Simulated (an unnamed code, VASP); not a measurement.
**FeGe in VASP and in the unnamed code**

```xyz
2
Lattice="3.0862 0.0000 0.0000 -1.5431 2.6727 0.0000 0.0000 0.0000 3.0046" Properties=species:S:1:pos:R:3 pbc="T T T"
Fe    1.5431    0.8909    1.5023
Ge    0.0000    0.0000    0.0000
```

Alike in both runs: task single point; functional PBE; k mesh 6 × 6 × 6; occupations gaussian, width 0.1 eV; collinear spin.

|  | VASP | unnamed code |
| --- | --- | --- |
| version | VASP 6.6.1 | unnamed code |
| potentials or method | VASP PAW PBE potentials, release 64 (Fe, Ge_d) | scalar-relativistic, plane waves, PAW |
| plane-wave cutoff (eV) | 600 | 420 |
| valence electrons in the cell | 22 | 30 |

|  | VASP | unnamed code | unnamed code less VASP |
| --- | --- | --- | --- |
| gap on the k mesh at the Fermi level (eV) | none | none | - |
| pressure (GPa) | 21.9 | 21.5 | -0.36 |
| traceless stress, the component that is largest in VASP (GPa) | 8.32 | 8.34 | +0.017 |
| net moment per atom (μB) | 0.65 | 0.66 | +0.002 |
| size of the moment on the site where the two differ most (μB) | 0.07 | 0.04 | -0.026 |

Site moments also hang on the region over which each program counts them. A gap of «none» marks a metal or a gap that the smearing closes. With one functional, cell and mesh, what is left measures potentials, basis and numerics. VASP's potentials hold 22 valence electrons a cell and the unnamed code's 30, so a difference there can come from the potentials and not from the codes.

The k mesh is coarse, so the values compare programs but aren't converged.

How long it took:

- unnamed code: 13 s of wall time on 1 thread of an Intel Xeon at 2.5 GHz (Skylake/Cascade Lake), started by `dft run input.yaml --threads 1 --pin off --max-ram 2560MiB --backend cpu --events-out ev --progress --plain --runs-dir out`.

Each run was timed once on a shared host, so it is rough. A run may also have computed things that aren't shown. The unnamed code was a development build.
